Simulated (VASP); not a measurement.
# PtSe2 (P-3m1) in VASP: notebook, part 3 of 3

VASP 6.6.1.

## Step 5: Single point, r2SCAN

This run uses another cell than the first one, of 20.27 Å³/atom.

POSCAR

```
PtSe2
1.0
    3.7240000000      0.0000000000      0.0000000000
   -1.8620000000      3.2250800000      0.0000000000
    0.0000000000      0.0000000000      5.0620000000
Pt Se
1 2
Direct
    0.0000000000      0.0000000000      0.0000000000
    0.3333333333      0.6666666667      0.2500000000
    0.6666666667      0.3333333333      0.7500000000
```

INCAR.step1

```
ALGO     = Normal         # electronic algorithm
EDIFF    = 1E-4           # SCF threshold, eV
ENCUT    = 520            # plane-wave cutoff, eV
GGA      = PE             # functional
ISMEAR   = -1             # smearing method
LASPH    = T              # aspherical terms in the spheres
LCHARG   = F              # write CHGCAR
LREAL    = F              # projectors in reciprocal space
LWAVE    = T              # write WAVECAR
NBANDS   = 18             # bands
NELM     = 80             # most SCF steps
PREC     = Accurate       # precision mode
SIGMA    = 0.15           # smearing width, eV
```

INCAR.step2

```
ALGO     = Normal         # electronic algorithm
EDIFF    = 1E-6           # SCF threshold, eV
ENCUT    = 520            # plane-wave cutoff, eV
ISIF     = 2              # what is computed and relaxed
ISMEAR   = -1             # smearing method
ISTART   = 1            
LASPH    = T              # aspherical terms in the spheres
LCHARG   = F              # write CHGCAR
LMIXTAU  = T            
LREAL    = F              # projectors in reciprocal space
LWAVE    = F              # write WAVECAR
METAGGA  = R2SCAN         # meta-GGA
NBANDS   = 18             # bands
NELM     = 80             # most SCF steps
PREC     = Accurate       # precision mode
SIGMA    = 0.15           # smearing width, eV
```

KPOINTS

```
k-points
0
Gamma
  9 9 6
```

Potentials or basis: VASP PAW PBE potentials, release 64 (Pt, Se).

Run with:

```bash
$ cat potpaw_PBE.64/Pt/POTCAR potpaw_PBE.64/Se/POTCAR > POTCAR
$ cp INCAR.step1 INCAR
$ mpirun -np 1 vasp_std > vasp.out
$ cp INCAR.step2 INCAR
$ mpirun -np 1 vasp_std > vasp.out
```

OUTCAR:

```text
EDIFF = 1E-6
   ENCUT = 520
   ISIF = 2
   ISMEAR = -1
   ISTART = 1
   LASPH = T
   LREAL = F
   METAGGA = R2SCAN
   NELM = 80
   PREC = Accurate

 ion  position               nearest neighbor table
   1  0.000  0.000  0.000-   2 2.49   3 2.49   3 2.49   2 2.49   3 2.49   2 2.49
   2  0.333  0.667  0.250-   1 2.49   1 2.49   1 2.49
   3  0.667  0.333  0.750-   1 2.49   1 2.49   1 2.49

  LATTYP: Found a hexagonal cell.
 ALAT       =     3.7240000000
 C/A-ratio  =     1.3592910849

  Lattice vectors:

 A1 = (   3.7240000000,   0.0000000000,   0.0000000000)
 A2 = (  -1.8620000000,   3.2250800000,   0.0000000000)
 A3 = (   0.0000000000,   0.0000000000,   5.0620000000)

Analysis of symmetry for initial positions (statically):
=====================================================================
 Subroutine PRICEL returns:
 Original cell was already a primitive cell.

 Routine SETGRP: Setting up the symmetry group for a
 hexagonal supercell.

 Subroutine GETGRP returns: Found 12 space group operations
 (whereof 12 operations were pure point group operations)
 out of a pool of 24 trial point group operations.

The static configuration has the point symmetry D_3d.

Analysis of symmetry for dynamics (positions and initial velocities):
=====================================================================
 Subroutine PRICEL returns:
 Original cell was already a primitive cell.

 Routine SETGRP: Setting up the symmetry group for a
 hexagonal supercell.

 Subroutine GETGRP returns: Found 12 space group operations
 (whereof 12 operations were pure point group operations)
[... 114 lines left out ...]
   PSTRESS=    0.0 pullay stress
   NELECT =      22.0000    total number of electrons
   NUPDOWN=      -1.0000    fix difference up-down
   EMIN   =  10.00;   EMAX   =-10.00  energy-range for DOS
   EFERMI =   0.00;   METHOD = LEGACY
   ISMEAR =    -1;   SIGMA  =   0.15  broadening in eV -4-tet -1-fermi 0-gaus
   EFERMI_NEDOS =   21; number of points for ismear=-14 and -15
   IALGO  =     38    algorithm
   IMIX   =      4    mixing-type and parameters
     AMIX     =   0.40;   BMIX     =  1.00
     AMIX_MAG =   1.60;   BMIX_MAG =  1.00
  volume/ion in A,a.u.               =      20.27       136.76
  Fermi-wavevector in a.u.,A,eV,Ry     =   1.166608  2.204569 18.517179  1.360974
  Thomas-Fermi vector in A             =   2.303119
   LORBIT       =      0    0 simple, 1 ext, 2 COOP (PROOUT), +10 PAW based schemes
   METAGGA = R2SCAN    functional components
   LHFCALC =     F    Hartree Fock is set to
   AEXX    =    0.0000 exact exchange contribution
   IVDW    =     0    specifies the selected vdW correction
   LEPSILON=     F    determine dielectric tensor
   LRPA    =     F    only Hartree local field effects (RPA)
 non-spin polarized calculation
  energy-cutoff  :      520.00
  volume of cell :       60.80
 maximum number of plane-waves:      1650
   NGX = 13   NGY = 13   NGZ = 19

 number of electron      21.9999999 magnetization

 Free energy of the ion-electron system (eV)
  ---------------------------------------------------
  ext. energy  EPLUGINS =         0.00000000
  ---------------------------------------------------
  free energy    TOTEN  =       -81.44219978 eV

  energy without entropy =      -81.40104152  energy(sigma->0) =      -81.42162065

 E-fermi :   6.3139     XC(G=0): -11.2694

 val. band max:        6.3023126614   @ k =   0.1111   0.0000   0.0000
 cond. band min:       6.3959039985   @ k =   0.0000   0.1111   0.1667
 fundamental gap:      0.0935913371
 Fermi energy:         6.3138886062

 k-point     1 :       0.0000    0.0000    0.0000
  band No.  band energies     occupation
      1     -10.0149      2.00000
      2      -7.0652      2.00000
      3      -1.1518      2.00000
      4      -0.4465      2.00000
      5      -0.4465      2.00000
      6       2.0807      2.00000
[... 481 lines left out ...]
      5       0.4048      2.00000
      6       0.8127      2.00000
[... 10 lines left out ...]
     17      14.6988      0.00000
     18      16.4897      0.00000

 [... further k-points ...]

------------------------ aborting loop because EDIFF is reached ----------------------------------------

  FORCE on cell =-STRESS in cart. coord.  units (eV):
  Direction    XX          YY          ZZ          XY          YZ          ZX
  --------------------------------------------------------------------------------------
  -------------------------------------------------------------------------------------
  Total        1.9445789      1.9445806      1.8347058      0.0000000     -0.0000000      0.0000000
  in kB       51.2464568     51.2465012     48.3509173      0.0000000     -0.0000000      0.0000000
  external PRESSURE =      50.2812918 kB  Pullay stress =       0.0000000 kB

 VOLUME and BASIS-vectors are now :
 -----------------------------------------------------------------------------
  energy-cutoff  :      520.00
  volume of cell :       60.80
      direct lattice vectors                 reciprocal lattice vectors
     3.724000000  0.000000000  0.000000000     0.268528464  0.155034914  0.000000000
    -1.862000000  3.225080000  0.000000000     0.000000000  0.310069828  0.000000000
     0.000000000  0.000000000  5.062000000     0.000000000  0.000000000  0.197550375

 POSITION                                       TOTAL-FORCE (eV/Angst)
 -----------------------------------------------------------------------------------
      0.00000      0.00000      0.00000        -0.000000      0.000000      0.000000
     -0.00000      2.15005      1.26550        -0.000000     -0.000000      0.397989
      1.86200      1.07503      3.79650         0.000000      0.000000     -0.397989
 -----------------------------------------------------------------------------------
    total drift:                               -0.000000     -0.000000     -0.000000

  FREE ENERGIE OF THE ION-ELECTRON SYSTEM (eV)
  ---------------------------------------------------
  free  energy   TOTEN  =       -81.4421997775 eV

  energy  without entropy=      -81.4010415175  energy(sigma->0) =      -81.42162065
```

OUTCAR.step1:

```text
EDIFF = 1E-4
   ENCUT = 520
   GGA = PE
   ISMEAR = -1
   LASPH = T
[... 728 lines left out ...]
      0.00000      0.00000      0.00000        -0.000000      0.000000      0.000000
     -0.00000      2.15005      1.26550         0.000000      0.000000      0.592912
      1.86200      1.07503      3.79650        -0.000000     -0.000000     -0.592912
 -----------------------------------------------------------------------------------
    total drift:                               -0.000000     -0.000000     -0.000000

  FREE ENERGIE OF THE ION-ELECTRON SYSTEM (eV)
  ---------------------------------------------------
  free  energy   TOTEN  =       -14.2096996613 eV

  energy  without entropy=      -14.1577861056  energy(sigma->0) =      -14.18374288
```

Run time: 2.4 min. Hardware: 1 thread of Intel Xeon Platinum 8488C (Sapphire Rapids), shared host; peak memory 0.22 GiB.

Results:

```yaml
Free_energy: -81.4422 eV
Pressure: 5.0 GPa
Largest_force: 0.398 eV/Å
Band_gap_on_the_k_mesh: zero (bands 11 and 12 overlap by 0.25 eV)
```

Forces in eV/Å, atoms in the order of the input:
```
Pt   0.000  0.000  0.000
Se   0.000  0.000  0.398
Se   0.000  0.000 -0.398
```

Stress tensor (GPa, compression positive):
```
5.12 0.00 0.00
0.00 5.12 0.00
0.00 0.00 4.84
```

Levels at points of the mesh, in eV from the Fermi level:
| k point | band 9 | band 10 | band 11 | band 12 | band 13 | band 14 |
| --- | --- | --- | --- | --- | --- | --- |
| (0.00, 0.00, 0.00) | -1.16 | -1.16 | 0.39 | 1.56 | 1.56 | 4.06 |
| (0.00, 0.00, 0.50) | -1.74 | -1.61 | -1.61 | 2.42 | 2.42 | 5.27 |

Caveat: the cell stands under pressure; the PAW data sets were made with another functional, which shifts forces and pressure a little; spin-orbit coupling is left out, which moves the levels of the heavy elements.

## Step 6: Single point, r2SCAN

This run uses another cell than the first one, of 21.08 Å³/atom.

POSCAR

```
PtSe2
1.0
    3.7730056198      0.0000000000      0.0000000000
   -1.8865028099      3.2675201301      0.0000000000
    0.0000000000      0.0000000000      5.1286129021
Pt Se
1 2
Direct
    0.0000000000      0.0000000000      0.0000000000
    0.3333333333      0.6666666667      0.2500000000
    0.6666666667      0.3333333333      0.7500000000
```

INCAR.step1

```
PREC = Accurate ; ENCUT = 520
ISMEAR = -1 ; SIGMA = 0.15
LREAL = F ; LASPH = T
NELM = 60 ; NBANDS = 18
GGA = PE ; ALGO = Normal
EDIFF = 1E-4 ; LWAVE = T
LCHARG = F
```

INCAR.step2

```
PREC = Accurate ; ENCUT = 520
EDIFF = 1E-7 ; ISMEAR = -1
SIGMA = 0.15 ; LREAL = F
LASPH = T ; NELM = 60
ALGO = Normal ; ISIF = 2
LWAVE = F ; LCHARG = F
METAGGA = R2SCAN ; LMIXTAU = T
NBANDS = 18 ; ISTART = 1
```

KPOINTS

```
Automatic mesh
0
Gamma
  9 9 6
```

Potentials or basis: VASP PAW PBE potentials, release 64 (Pt, Se).

Run with:

```bash
$ cat potpaw_PBE.64/Pt/POTCAR potpaw_PBE.64/Se/POTCAR > POTCAR
$ cp INCAR.step1 INCAR
$ mpirun -np 1 vasp_std > vasp.out
$ cp INCAR.step2 INCAR
$ mpirun -np 1 vasp_std > vasp.out
```

It took 2.7 min on 1 thread of Intel Xeon Platinum 8488C (Sapphire Rapids), shared host; peak memory 0.23 GiB.

The run converged. Its results:

```yaml
Free_energy: -81.4776 eV
Pressure: -0.2 GPa
Largest_force: 0.070 eV/Å
Band_gap_on_the_k_mesh: zero (bands 11 and 12 overlap by 0.24 eV)
```

Forces on the atoms (eV/Å):
```
Pt   0.000  0.000  0.000
Se   0.000  0.000 -0.070
Se   0.000  0.000  0.070
```

Stress tensor (GPa, compression positive):
```
-0.72  0.00  0.00
 0.00 -0.72  0.00
 0.00  0.00  0.76
```

Levels at points of the mesh, in eV from the Fermi level:
| k point | band 8 | band 9 | band 10 | band 11 | band 12 | band 13 | band 14 | band 15 |
| --- | --- | --- | --- | --- | --- | --- | --- | --- |
| (0.00, 0.00, 0.00) | -2.58 | -1.10 | -1.10 | 0.39 | 1.51 | 1.51 | 4.17 | 4.52 |
| (0.00, 0.00, 0.50) | -2.84 | -1.74 | -1.52 | -1.52 | 2.30 | 2.30 | 5.30 | 6.56 |

Caveat: the PAW data sets were made with another functional, which shifts forces and pressure a little; spin-orbit coupling is left out, which moves the levels of the heavy elements.

## Step 7: Overview

| cell | gap on the mesh (eV) | pressure (GPa) | largest force (eV/Å) |
| --- | --- | --- | --- |
| a = 3.569, b = 3.569, c = 4.851 Å, angles 90.0, 90.0, 120.0°, 3 atoms | none | 30.3 | 2.42 |
| a = 3.622, b = 3.622, c = 4.923 Å, angles 90.0, 90.0, 120.0°, 3 atoms | none | 19.9 | 1.62 |
| a = 3.674, b = 3.674, c = 4.994 Å, angles 90.0, 90.0, 120.0°, 3 atoms | none | 11.6 | 0.96 |
| a = 3.724, b = 3.724, c = 5.062 Å, angles 90.0, 90.0, 120.0°, 3 atoms | none | 5.0 | 0.40 |
| a = 3.773, b = 3.773, c = 5.129 Å, angles 90.0, 90.0, 120.0°, 3 atoms | none | -0.2 | 0.07 |

Alike in all rows: task single point; level r2SCAN; potentials or basis VASP PAW PBE potentials, release 64 (Pt, Se); no spin polarisation; k mesh 9 × 9 × 6; cutoff (eV) 520; smearing fermi-dirac 0.15 eV.

Caveats: the PAW data sets were made with another functional, which shifts forces and pressure a little; spin-orbit coupling is left out, which moves the levels of the heavy elements; the cell stands under pressure (at least some runs); the stress differs along the axes, from 24 to 33 GPa (at least some runs); the stress differs along the axes, from 16 to 22 GPa (at least some runs).

Absolute energies hang on the potentials; compare differences alone.

The gap in the log of VASP goes by the Fermi energy; the results here count the filled bands.